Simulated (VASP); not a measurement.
# ScGaS3 (R-3c) in VASP: notebook

Runs on ScGaS3. Level: PBE. Tasks: single point.

Everything below comes from runs of VASP 6.6.1. Logs are shortened: lines on timing, memory, paths and dates and some standing lists are left out, and cuts for length are marked.

## (1) The cell of the first run

It takes space group R-3c (No. 167, trigonal). Conventional cell: a = 6.403 Å, b = 6.403 Å, c = 15.684 Å, α = 90.00°, β = 90.00°, γ = 120.00°. Sc (site symmetry 32) has 12 S at 2.76 to 3.64 Å within 3.7 Å. Ga (site symmetry -3) has 6 S at 2.31 Å within 3.0 Å. S (site symmetry 2) has 2 Ga at 2.31 Å and 1 Sc at 2.76 Å within 3.0 Å.

## (2) Single point, PBE

File INCAR:

```
PREC = Accurate ; ENCUT = 520
EDIFF = 1E-7 ; ISMEAR = 0
SIGMA = 0.1 ; LREAL = F
LASPH = T ; NELM = 80
ALGO = Normal ; ISIF = 2
LWAVE = F ; LCHARG = T
GGA = PE ; LELF = T
LVHAR = T ; NBANDS = 53
```

File KPOINTS:

```
Automatic mesh
0
Gamma
  4 4 4
```

File POSCAR:

```
ScGaS3
1.0
    3.2015077100      1.8483913400      5.2280402000
   -3.2015077100      1.8483913400      5.2280402000
    0.0000000000     -3.6967826800      5.2280402000
Sc Ga S
2 2 6
Direct
    0.7500000000      0.7500000000      0.7500000000
    0.2500000000      0.2500000000      0.2500000000
    0.5000000000      0.5000000000      0.5000000000
    0.0000000000      0.0000000000      0.0000000000
    0.8189293200      0.2500000000      0.6810706800
    0.6810706800      0.8189293200      0.2500000000
    0.2500000000      0.6810706800      0.8189293200
    0.1810706800      0.7500000000      0.3189293200
    0.3189293200      0.1810706800      0.7500000000
    0.7500000000      0.3189293200      0.1810706800
```

Potentials or basis: VASP PAW PBE potentials, release 64 (Sc_sv, Ga_d, S).

Command:

```sh
> cat potpaw_PBE.64/Sc_sv/POTCAR potpaw_PBE.64/Ga_d/POTCAR potpaw_PBE.64/S/POTCAR > POTCAR
> mpirun -np 1 vasp_std > vasp.out
```

OUTCAR:

```text
PREC = Accurate
   ENCUT = 520
   EDIFF = 1E-7
   ISMEAR = 0
   LREAL = F
   LASPH = T
   NELM = 80
   ISIF = 2
   GGA = PE

 ion  position               nearest neighbor table
   1  0.750  0.750  0.750-   9 2.76   8 2.76  10 2.76
   2  0.250  0.250  0.250-   6 2.76   5 2.76   7 2.76
   3  0.500  0.500  0.500-   5 2.31   8 2.31   7 2.31  10 2.31   9 2.31   6 2.31
   4  0.000  0.000  0.000-   7 2.31  10 2.31   8 2.31   5 2.31   9 2.31   6 2.31
   5  0.819  0.250  0.681-   3 2.31   4 2.31   2 2.76
   6  0.681  0.819  0.250-   3 2.31   4 2.31   2 2.76
   7  0.250  0.681  0.819-   4 2.31   3 2.31   2 2.76
   8  0.181  0.750  0.319-   3 2.31   4 2.31   1 2.76
   9  0.319  0.181  0.750-   3 2.31   4 2.31   1 2.76
  10  0.750  0.319  0.181-   4 2.31   3 2.31   1 2.76

  LATTYP: Found a face centered cubic cell.
 ALAT       =     9.0552312500

  Lattice vectors:

 A1 = (   3.2015077100,   1.8483913400,   5.2280402000)
 A2 = (  -3.2015077100,   1.8483913400,   5.2280402000)
 A3 = (   0.0000000000,  -3.6967826800,   5.2280402000)

Analysis of symmetry for initial positions (statically):
=====================================================================
 Subroutine PRICEL returns:
 Original cell was already a primitive cell.

 Routine SETGRP: Setting up the symmetry group for a
 face centered cubic supercell.

 Subroutine GETGRP returns: Found 12 space group operations
 (whereof  6 operations were pure point group operations)
 out of a pool of 48 trial point group operations.

The static configuration has the point symmetry S_6 .
 The point group associated with its full space group is D_3d.

Analysis of symmetry for dynamics (positions and initial velocities):
=====================================================================
 Subroutine PRICEL returns:
 Original cell was already a primitive cell.

 Routine SETGRP: Setting up the symmetry group for a
 face centered cubic supercell.

 Subroutine GETGRP returns: Found 12 space group operations
 (whereof  6 operations were pure point group operations)
 out of a pool of 48 trial point group operations.

The dynamic configuration has the point symmetry S_6 .
 The point group associated with its full space group is D_3d.

 Subroutine INISYM returns: Found 12 space group operations
 (whereof  6 operations are pure point group operations),
 and found     1 'primitive' translations

----------------------------------------------------------------------------------------

                                     Primitive cell

  volume of cell :     185.6259

  direct lattice vectors                    reciprocal lattice vectors
     3.201507710  1.848391340  5.228040200     0.156176416  0.090168496  0.063758755
    -3.201507710  1.848391340  5.228040200    -0.156176416  0.090168496  0.063758755
     0.000000000 -3.696782680  5.228040200     0.000000000 -0.180336991  0.063758755

  length of vectors
     6.403015422  6.403015422  6.403015424     0.191276264  0.191276264  0.191276264

  position of ions in fractional coordinates (direct lattice)
     0.750000000  0.750000000  0.750000000
     0.250000000  0.250000000  0.250000000
     0.500000000  0.500000000  0.500000000
     0.000000000  0.000000000  0.000000000
     0.818929320  0.250000000  0.681070680
     0.681070680  0.818929320  0.250000000
     0.250000000  0.681070680  0.818929320
     0.181070680  0.750000000  0.318929320
     0.318929320  0.181070680  0.750000000
     0.750000000  0.318929320  0.181070680

  ion indices of the primitive-cell ions
   primitive index   ion index
                 1           1
                 2           2
                 3           3
                 4           4
                 5           5
                 6           6
                 7           7
                 8           8
                 9           9
                10          10

----------------------------------------------------------------------------------------

 KPOINTS: Automatic mesh

Automatic generation of k-mesh.
 Grid dimensions read from file:
 generate k-points for:    4    4    4

 Generating k-lattice:

  Cartesian coordinates                     Fractional coordinates (reciprocal lattice)
     0.039044104  0.022542124  0.015939689     0.250000000 -0.000000000 -0.000000000
    -0.039044104  0.022542124  0.015939689    -0.000000000  0.250000000 -0.000000000
     0.000000000 -0.045084248  0.015939689    -0.000000000 -0.000000000  0.250000000

  Length of vectors
     0.047819066  0.047819066  0.047819066

  Shift w.r.t. Gamma in fractional coordinates (k-lattice)
     0.000000000  0.000000000  0.000000000

 Subroutine IBZKPT returns following result:
 ===========================================

 Found     13 irreducible k-points:

 Following reciprocal coordinates:
            Coordinates               Weight
  0.000000  0.000000  0.000000      1.000000
  0.250000 -0.000000  0.000000      6.000000
  0.250000  0.250000  0.250000      2.000000
  0.500000 -0.000000  0.000000      3.000000
  0.500000  0.500000  0.500000      1.000000
  0.250000  0.250000  0.000000      6.000000
  0.500000  0.250000 -0.000000     12.000000
  0.250000  0.250000 -0.250000      6.000000
  0.500000  0.250000  0.500000      6.000000
 -0.250000  0.250000  0.000000      6.000000
  0.250000  0.250000  0.500000      6.000000
  0.500000  0.500000  0.000000      3.000000
 -0.250000  0.500000  0.250000      6.000000
   k-points           NKPTS =     13   k-points in BZ     NKDIM =     13   number of bands    NBANDS=     53
   number of dos      NEDOS =    301   number of ions     NIONS =     10
   total plane-waves  NPLWV = 110592
   dimension x,y,z NGX =    48 NGY =   48 NGZ =   48
   dimension x,y,z NGXF=    96 NGYF=   96 NGZF=   96
   ions per type =               2   2   6
   NGX,Y,Z   is equivalent  to a cutoff of  12.46, 12.46, 12.46 a.u.
   NGXF,Y,Z  is equivalent  to a cutoff of  24.93, 24.93, 24.93 a.u.
 SYSTEM =  unknown system
   PREC   = accura    normal or accurate (medium, high low for compatibility)
   ISTART =      0    job   : 0-new  1-cont  2-samecut
   ICHARG =      2    charge: 1-file 2-atom 10-const
   ISPIN  =      1    spin polarized calculation?
   LNONCOLLINEAR =      F non collinear calculations
   LSORBIT =      F    spin-orbit coupling
   LASPH  =      T    aspherical Exc in radial PAW
   ENCUT  =  520.0 eV  38.22 Ry    6.18 a.u.  11.91 11.91 11.91*2*pi/ulx,y,z
   NELM   =     80;   NELMIN=  2; NELMDL= -5     # of ELM steps
   EDIFF  = 0.1E-06   stopping-criterion for ELM
   LREAL  =      F    real-space projection
   EDIFFG = 0.1E-05   stopping-criterion for IOM
   NSW    =      0    number of steps for IOM
   IBRION =     -1    ionic relax: 0-MD 1-quasi-New 2-CG
   NFREE  =      0    steps in history (QN), initial steepest desc. (CG)
   ISIF   =      2    stress and relaxation
   ISYM   =      2    0-nonsym 1-usesym 2-fastsym
   POTIM  = 0.5000    time-step for ionic-motion
   TEBEG  =    0.0;   TEEND  =   0.0 temperature during run
   PSTRESS=    0.0 pullay stress
   NELECT =      84.0000    total number of electrons
   NUPDOWN=      -1.0000    fix difference up-down
   EMIN   =  10.00;   EMAX   =-10.00  energy-range for DOS
   EFERMI =   0.00;   METHOD = LEGACY
   ISMEAR =     0;   SIGMA  =   0.10  broadening in eV -4-tet -1-fermi 0-gaus
   EFERMI_NEDOS =   21; number of points for ismear=-14 and -15
   IALGO  =     38    algorithm
   IMIX   =      4    mixing-type and parameters
     AMIX     =   0.40;   BMIX     =  1.00
     AMIX_MAG =   1.60;   BMIX_MAG =  1.00
  volume/ion in A,a.u.               =      18.56       125.27
  Fermi-wavevector in a.u.,A,eV,Ry     =   1.256864  2.375129 21.493229  1.579708
  Thomas-Fermi vector in A             =   2.390551
   LORBIT       =      0    0 simple, 1 ext, 2 COOP (PROOUT), +10 PAW based schemes
   GGA     = PE    functional components
   LHFCALC =     F    Hartree Fock is set to
   AEXX    =    0.0000 exact exchange contribution
   IVDW    =     0    specifies the selected vdW correction
   LEPSILON=     F    determine dielectric tensor
   LRPA    =     F    only Hartree local field effects (RPA)
 non-spin polarized calculation
 Gauss-broadening in eV      SIGMA  =   0.10
  energy-cutoff  :      520.00
  volume of cell :      185.63
 maximum number of plane-waves:      5044
   NGX = 23   NGY = 23   NGZ = 23

 number of electron      83.9999984 magnetization

 Free energy of the ion-electron system (eV)
  ---------------------------------------------------
  ext. energy  EPLUGINS =         0.00000000
  ---------------------------------------------------
  free energy    TOTEN  =       -49.95121428 eV

  energy without entropy =      -49.95121427  energy(sigma->0) =      -49.95121427

 E-fermi :   5.4814     XC(G=0): -10.3788

 val. band max:        5.1203872455   @ k =   0.5000   0.5000   0.0000
 cond. band min:       5.8257306833   @ k =   0.0000   0.0000   0.0000
 fundamental gap:      0.7053434378
 Fermi energy:         5.4813819941

 k-point     1 :       0.0000    0.0000    0.0000
  band No.  band energies     occupation
      1     -45.3367      2.00000
      2     -45.3362      2.00000
      3     -23.9529      2.00000
      4     -23.9487      2.00000
      5     -23.8495      2.00000
      6     -23.8495      2.00000
[... 45 lines left out ...]
     52       7.5838      0.00000
     53       7.6039      0.00000

 k-point     2 :       0.2500   -0.0000    0.0000
  band No.  band energies     occupation
      1     -45.3366      2.00000
      2     -45.3363      2.00000
      3     -23.9523      2.00000
      4     -23.9493      2.00000
      5     -23.8489      2.00000
      6     -23.8488      2.00000
[... 45 lines left out ...]
     52       7.7341      0.00000
     53       8.0325      0.00000

 k-point     3 :       0.2500    0.2500    0.2500
  band No.  band energies     occupation
      1     -45.3366      2.00000
      2     -45.3363      2.00000
      3     -23.9524      2.00000
      4     -23.9494      2.00000
      5     -23.8488      2.00000
      6     -23.8488      2.00000
[... 45 lines left out ...]
     52       7.7434      0.00000
     53       7.7434      0.00000
[... 449 lines left out ...]
 k-point    12 :       0.5000    0.5000    0.0000
  band No.  band energies     occupation
      1     -45.3365      2.00000
      2     -45.3364      2.00000
      3     -23.9517      2.00000
      4     -23.9503      2.00000
      5     -23.8504      2.00000
      6     -23.8489      2.00000
[... 45 lines left out ...]
     52       7.8610      0.00000
     53       8.7023      0.00000

 k-point    13 :      -0.2500    0.5000    0.2500
  band No.  band energies     occupation
      1     -45.3364      2.00000
      2     -45.3364      2.00000
      3     -23.9510      2.00000
      4     -23.9510      2.00000
      5     -23.8493      2.00000
      6     -23.8493      2.00000
[... 45 lines left out ...]
     52       7.8532      0.00000
     53       9.1140      0.00000

------------------------ aborting loop because EDIFF is reached ----------------------------------------

  FORCE on cell =-STRESS in cart. coord.  units (eV):
  Direction    XX          YY          ZZ          XY          YZ          ZX
  --------------------------------------------------------------------------------------
  -------------------------------------------------------------------------------------
  Total        6.4410102      6.4410102      5.4351226      0.0000000      0.0000000      0.0000000
  in kB       55.5937439     55.5937440     46.9117117      0.0000000      0.0000000      0.0000000
  external PRESSURE =      52.6997332 kB  Pullay stress =       0.0000000 kB

 VOLUME and BASIS-vectors are now :
 -----------------------------------------------------------------------------
  energy-cutoff  :      520.00
  volume of cell :      185.63
      direct lattice vectors                 reciprocal lattice vectors
     3.201507710  1.848391340  5.228040200     0.156176416  0.090168496  0.063758755
    -3.201507710  1.848391340  5.228040200    -0.156176416  0.090168496  0.063758755
     0.000000000 -3.696782680  5.228040200     0.000000000 -0.180336991  0.063758755

 POSITION                                       TOTAL-FORCE (eV/Angst)
 -----------------------------------------------------------------------------------
      0.00000      0.00000     11.76309         0.000000     -0.000000     -0.000000
      0.00000      0.00000      3.92103         0.000000     -0.000000     -0.000000
      0.00000      0.00000      7.84206         0.000000     -0.000000     -0.000000
      0.00000      0.00000      0.00000         0.000000     -0.000000     -0.000000
      1.82143     -0.54197      9.14907         0.905362      1.568134     -0.000000
     -0.44136      1.84839      9.14907        -1.810725     -0.000000      0.000000
     -1.38008     -1.30642      9.14907         0.905362     -1.568134     -0.000000
     -1.82143      0.54197      6.53505        -0.905362     -1.568134     -0.000000
      0.44136     -1.84839      6.53505         1.810725     -0.000000      0.000000
      1.38008      1.30642      6.53505        -0.905362      1.568134     -0.000000
 -----------------------------------------------------------------------------------
    total drift:                               -0.000000      0.000000     -0.000000

  FREE ENERGIE OF THE ION-ELECTRON SYSTEM (eV)
  ---------------------------------------------------
  free  energy   TOTEN  =       -49.9512142802 eV

  energy  without entropy=      -49.9512142672  energy(sigma->0) =      -49.95121427
```

Wall time 2.7 min (1 thread of Intel Xeon (Emerald Rapids), shared host); peak memory 0.38 GiB.

Results:

```yaml
Free_energy: -49.9512 eV
Pressure: 5.3 GPa
Largest_force: 1.811 eV/Å
Band_gap_on_the_k_mesh: 0.71 eV (least direct gap 0.73 eV)
```

Forces in eV/Å, atoms in the order of the input:
```
Sc   0.000  0.000  0.000
Sc   0.000  0.000  0.000
Ga   0.000  0.000  0.000
Ga   0.000  0.000  0.000
S    0.905  1.568  0.000
S   -1.811  0.000  0.000
S    0.905 -1.568  0.000
S   -0.905 -1.568  0.000
S    1.811  0.000  0.000
S   -0.905  1.568  0.000
```

Caveat: the cell stands under pressure; semilocal functionals underestimate gaps, and a narrow one can read as zero; forces of over 1 eV/Å act on the atoms, so gaps and moduli don't describe the material at rest. A k mesh can miss the band edges.

(Part 1 of 2 ends here.)
